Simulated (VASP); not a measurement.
# W (Pm-3n) in VASP: notebook, part 2 of 2

VASP 6.6.1. Earlier steps stand in the parts before.

## (3) Relaxation of cell and atoms, LDA

INCAR reads:

```
PREC     = Accurate       # precision mode
ENCUT    = 500            # plane-wave cutoff, eV
EDIFF    = 1E-7           # SCF threshold, eV
ISMEAR   = -1             # smearing method
SIGMA    = 0.15           # smearing width, eV
LREAL    = F              # projectors in reciprocal space
LASPH    = T              # aspherical terms in the spheres
NELM     = 120            # most SCF steps
ALGO     = Normal         # electronic algorithm
ISIF     = 3              # what is computed and relaxed
LWAVE    = F              # write WAVECAR
LCHARG   = F              # write CHGCAR
GGA      = CA             # functional
IBRION   = 2              # ionic algorithm
NSW      = 80             # ionic steps
EDIFFG   = -0.001         # ionic threshold
GGA_COMPAT= F            
NELMIN   = 4
```

KPOINTS reads:

```
regular mesh
0
Gamma
  6 6 6
```

POSCAR reads:

```
W
1.0
    5.0031993961      0.0000000000      0.0000000000
    0.0000000000      5.0031993961      0.0000000000
    0.0000000000      0.0000000000      5.0031993961
W
8
Direct
    0.2500000000      0.0000000000      0.5000000000
    0.7500000000      0.0000000000      0.5000000000
    0.0000000000      0.5000000000      0.2500000000
    0.0000000000      0.5000000000      0.7500000000
    0.5000000000      0.7500000000      0.0000000000
    0.5000000000      0.2500000000      0.0000000000
    0.0000000000      0.0000000000      0.0000000000
    0.5000000000      0.5000000000      0.5000000000
```

Potentials or basis: VASP PAW LDA potentials, release 64 (W_sv).

Run with:

```console
cat potpaw_LDA.64/W_sv/POTCAR > POTCAR
mpirun -np 1 vasp_std > vasp.out
```

OUTCAR:

```text
PREC = Accurate
   ENCUT = 500
   EDIFF = 1E-7
   ISMEAR = -1
   LREAL = F
   LASPH = T
   NELM = 120
   ISIF = 3
   GGA = CA
   IBRION = 2
   NSW = 80
   EDIFFG = -0.001
   NELMIN = 4

 ion  position               nearest neighbor table
   1  0.250  0.000  0.500-   2 2.50   2 2.50   8 2.80   7 2.80   8 2.80   7 2.80   4 3.06   5 3.06
                             6 3.06   5 3.06   3 3.06   4 3.06   6 3.06   3 3.06
   2  0.750  0.000  0.500-   1 2.50   1 2.50   8 2.80   7 2.80   8 2.80   7 2.80   4 3.06   5 3.06
                             6 3.06   5 3.06   3 3.06   4 3.06   6 3.06   3 3.06
   3  0.000  0.500  0.250-   4 2.50   4 2.50   8 2.80   7 2.80   7 2.80   8 2.80   1 3.06   5 3.06
                             1 3.06   2 3.06   6 3.06   5 3.06   6 3.06   2 3.06
   4  0.000  0.500  0.750-   3 2.50   3 2.50   8 2.80   7 2.80   7 2.80   8 2.80   1 3.06   5 3.06
                             1 3.06   2 3.06   6 3.06   5 3.06   6 3.06   2 3.06
   5  0.500  0.750  0.000-   6 2.50   6 2.50   8 2.80   8 2.80   7 2.80   7 2.80   3 3.06   1 3.06
                             2 3.06   4 3.06   1 3.06   3 3.06   4 3.06   2 3.06
   6  0.500  0.250  0.000-   5 2.50   5 2.50   8 2.80   8 2.80   7 2.80   7 2.80   3 3.06   1 3.06
                             2 3.06   4 3.06   1 3.06   3 3.06   4 3.06   2 3.06
   7  0.000  0.000  0.000-   1 2.80   2 2.80   3 2.80   4 2.80   5 2.80   6 2.80   1 2.80   2 2.80
                             3 2.80   4 2.80   5 2.80   6 2.80
   8  0.500  0.500  0.500-   1 2.80   2 2.80   3 2.80   4 2.80   5 2.80   6 2.80   5 2.80   6 2.80
                             1 2.80   2 2.80   3 2.80   4 2.80

  LATTYP: Found a simple cubic cell.
 ALAT       =     5.0031993961

  Lattice vectors:

 A1 = (   5.0031993961,   0.0000000000,   0.0000000000)
 A2 = (   0.0000000000,   5.0031993961,   0.0000000000)
 A3 = (   0.0000000000,   0.0000000000,   5.0031993961)

Analysis of symmetry for initial positions (statically):
=====================================================================
 Subroutine PRICEL returns:
 Original cell was already a primitive cell.

 Routine SETGRP: Setting up the symmetry group for a
 simple cubic supercell.

 Subroutine GETGRP returns: Found 48 space group operations
 (whereof 24 operations were pure point group operations)
 out of a pool of 48 trial point group operations.

The static configuration has the point symmetry T_h .
 The point group associated with its full space group is O_h .

Analysis of symmetry for dynamics (positions and initial velocities):
=====================================================================
 Subroutine PRICEL returns:
 Original cell was already a primitive cell.

 Routine SETGRP: Setting up the symmetry group for a
 simple cubic supercell.

 Subroutine GETGRP returns: Found 48 space group operations
 (whereof 24 operations were pure point group operations)
 out of a pool of 48 trial point group operations.

The dynamic configuration has the point symmetry T_h .
 The point group associated with its full space group is O_h .

 Subroutine INISYM returns: Found 48 space group operations
 (whereof 24 operations are pure point group operations),
 and found     1 'primitive' translations

----------------------------------------------------------------------------------------

                                     Primitive cell

  volume of cell :     125.2401

  direct lattice vectors                    reciprocal lattice vectors
     5.003199396  0.000000000  0.000000000     0.199872106  0.000000000  0.000000000
     0.000000000  5.003199396  0.000000000     0.000000000  0.199872106  0.000000000
     0.000000000  0.000000000  5.003199396     0.000000000  0.000000000  0.199872106

  length of vectors
     5.003199396  5.003199396  5.003199396     0.199872106  0.199872106  0.199872106
[... 42 lines left out ...]

 Subroutine IBZKPT returns following result:
 ===========================================

 Found     20 irreducible k-points:

 Following reciprocal coordinates:
            Coordinates               Weight
  0.000000  0.000000  0.000000      1.000000
  0.166667  0.000000  0.000000      6.000000
  0.333333  0.000000  0.000000      6.000000
  0.500000  0.000000  0.000000      3.000000
  0.166667  0.166667  0.000000     12.000000
  0.333333  0.166667  0.000000     24.000000
[... 12 lines left out ...]
  0.500000  0.500000  0.333333      6.000000
  0.500000  0.500000  0.500000      1.000000
   k-points           NKPTS =     20   k-points in BZ     NKDIM =     20   number of bands    NBANDS=     67
   number of dos      NEDOS =    301   number of ions     NIONS =      8
   total plane-waves  NPLWV =  46656
   dimension x,y,z NGX =    36 NGY =   36 NGZ =   36
   dimension x,y,z NGXF=    72 NGYF=   72 NGZF=   72
   ions per type =               8
   NGX,Y,Z   is equivalent  to a cutoff of  11.96, 11.96, 11.96 a.u.
   NGXF,Y,Z  is equivalent  to a cutoff of  23.92, 23.92, 23.92 a.u.
 SYSTEM =  unknown system
   PREC   = accura    normal or accurate (medium, high low for compatibility)
   ISTART =      0    job   : 0-new  1-cont  2-samecut
   ICHARG =      2    charge: 1-file 2-atom 10-const
   ISPIN  =      1    spin polarized calculation?
   LNONCOLLINEAR =      F non collinear calculations
   LSORBIT =      F    spin-orbit coupling
   LASPH  =      T    aspherical Exc in radial PAW
   ENCUT  =  500.0 eV  36.75 Ry    6.06 a.u.   9.12  9.12  9.12*2*pi/ulx,y,z
   NELM   =    120;   NELMIN=  4; NELMDL= -5     # of ELM steps
   EDIFF  = 0.1E-06   stopping-criterion for ELM
   LREAL  =      F    real-space projection
   EDIFFG = -.1E-02   stopping-criterion for IOM
   NSW    =     80    number of steps for IOM
   IBRION =      2    ionic relax: 0-MD 1-quasi-New 2-CG
   NFREE  =      1    steps in history (QN), initial steepest desc. (CG)
   ISIF   =      3    stress and relaxation
   ISYM   =      2    0-nonsym 1-usesym 2-fastsym
   POTIM  = 0.5000    time-step for ionic-motion
   TEBEG  =    0.0;   TEEND  =   0.0 temperature during run
   PSTRESS=    0.0 pullay stress
   NELECT =     112.0000    total number of electrons
   NUPDOWN=      -1.0000    fix difference up-down
   EMIN   =  10.00;   EMAX   =-10.00  energy-range for DOS
   EFERMI =   0.00;   METHOD = LEGACY
   ISMEAR =    -1;   SIGMA  =   0.15  broadening in eV -4-tet -1-fermi 0-gaus
   EFERMI_NEDOS =   21; number of points for ismear=-14 and -15
   IALGO  =     38    algorithm
   IMIX   =      4    mixing-type and parameters
     AMIX     =   0.40;   BMIX     =  1.00
     AMIX_MAG =   1.60;   BMIX_MAG =  1.00
  volume/ion in A,a.u.               =      15.66       105.65
  Fermi-wavevector in a.u.,A,eV,Ry     =   1.577247  2.980565 33.847321  2.487708
  Thomas-Fermi vector in A             =   2.677958
   LORBIT       =      0    0 simple, 1 ext, 2 COOP (PROOUT), +10 PAW based schemes
   GGA     = CA    functional components
   LHFCALC =     F    Hartree Fock is set to
   AEXX    =    0.0000 exact exchange contribution
   IVDW    =     0    specifies the selected vdW correction
   LEPSILON=     F    determine dielectric tensor
   LRPA    =     F    only Hartree local field effects (RPA)
 conjugate gradient relaxation of ions
 non-spin polarized calculation
  energy-cutoff  :      500.00
  volume of cell :      125.24
 maximum number of plane-waves:      3200
   NGX = 19   NGY = 19   NGZ = 19

--------------------------------------- Ionic step        1  -------------------------------------------

 number of electron     112.0000016 magnetization

 Free energy of the ion-electron system (eV)
  ---------------------------------------------------
  ext. energy  EPLUGINS =         0.00000000
  ---------------------------------------------------
  free energy    TOTEN  =      -112.13969376 eV

  energy without entropy =     -111.86265156  energy(sigma->0) =     -112.00117266

------------------------ aborting loop because EDIFF is reached ----------------------------------------

  FORCE on cell =-STRESS in cart. coord.  units (eV):
  Direction    XX          YY          ZZ          XY          YZ          ZX
  --------------------------------------------------------------------------------------
  -------------------------------------------------------------------------------------
  Total        1.5956432      1.5956432      1.5956432      0.0000000      0.0000000      0.0000000
  in kB       20.4128170     20.4128170     20.4128170      0.0000000      0.0000000      0.0000000
  external PRESSURE =      20.4128170 kB  Pullay stress =       0.0000000 kB
[... 197 lines left out ...]
--------------------------------------- Ionic step        6  -------------------------------------------

 number of electron     111.9999995 magnetization

 Free energy of the ion-electron system (eV)
  ---------------------------------------------------
  ext. energy  EPLUGINS =         0.00000000
  ---------------------------------------------------
  free energy    TOTEN  =      -112.14459695 eV

  energy without entropy =     -111.86663875  energy(sigma->0) =     -112.00561785

 E-fermi :  11.1841     XC(G=0): -13.8510

 val. band max:       11.1779680807   @ k =   0.3333   0.3333   0.0000
 cond. band min:      11.1975960930   @ k =   0.5000   0.5000   0.3333
 fundamental gap:      0.0196280123
 Fermi energy:        11.1841162008

 k-point     1 :       0.0000    0.0000    0.0000
  band No.  band energies     occupation
      1     -62.3892      2.00000
      2     -62.3339      2.00000
      3     -62.3339      2.00000
      4     -62.1733      2.00000
      5     -62.1733      2.00000
      6     -62.1733      2.00000
[... 1424 lines left out ...]
  FREE ENERGIE OF THE ION-ELECTRON SYSTEM (eV)
  ---------------------------------------------------
  free  energy   TOTEN  =      -112.1445969505 eV

  energy  without entropy=     -111.8666387520  energy(sigma->0) =     -112.00561785

 reached required accuracy - stopping structural energy minimisation
```

Run time: 9.6 min. Hardware: 1 thread of Oxide Virtual Turin-like, shared host; peak memory 0.2 GiB.

Results:

| Quantity | Value |
| --- | --- |
| Free energy | -112.1446 eV |
| Relaxed volume | 15.75 Å³/atom |
| Relaxed cell | a = 5.013 Å, b = 5.013 Å, c = 5.013 Å, α = 90.00°, β = 90.00°, γ = 90.00° |
| Space group after relaxing (to 0.1 Å) | Pm-3n (No. 223) |
| Energy gained by relaxing | 0.6 meV/atom |
| Ionic steps | 6 |
| Pressure after relaxing | 0.0 GPa |
| Band gap on the k mesh | zero (bands 56 and 57 overlap by 0.90 eV) |

Step by step:
```tsv
step	energy change (eV)	largest force (eV/Å)	pressure (GPa)	volume (Å³)
1	0.0000	0.0000	2.04	125.24
2	0.0598	0.0000	-7.07	128.89
3	-0.0049	0.0000	-0.03	126.02
4	-0.0049	0.0000	0.01	126.00
5	-0.0049	0.0000	0.01	126.01
6	-0.0049	0.0000	0.01	126.01
```

Final structure:
```cif
data_structure
_symmetry_space_group_name_H-M 'P 1'
_symmetry_Int_Tables_number 1
_cell_length_a 5.0134
_cell_length_b 5.0134
_cell_length_c 5.0134
_cell_angle_alpha 90.000
_cell_angle_beta 90.000
_cell_angle_gamma 90.000
_cell_volume 126.01
loop_
_atom_site_label
_atom_site_type_symbol
_atom_site_fract_x
_atom_site_fract_y
_atom_site_fract_z
_atom_site_occupancy
W1 W 0.25000 0.00000 0.50000 1
W2 W 0.75000 0.00000 0.50000 1
W3 W 0.00000 0.50000 0.25000 1
W4 W 0.00000 0.50000 0.75000 1
W5 W 0.50000 0.75000 0.00000 1
W6 W 0.50000 0.25000 0.00000 1
W7 W 0.00000 0.00000 0.00000 1
W8 W 0.50000 0.50000 0.50000 1
```

Caveat: spin-orbit coupling is left out, which moves the levels of the heavy elements.

The gap in the log of VASP goes by the Fermi energy; the results here count the filled bands.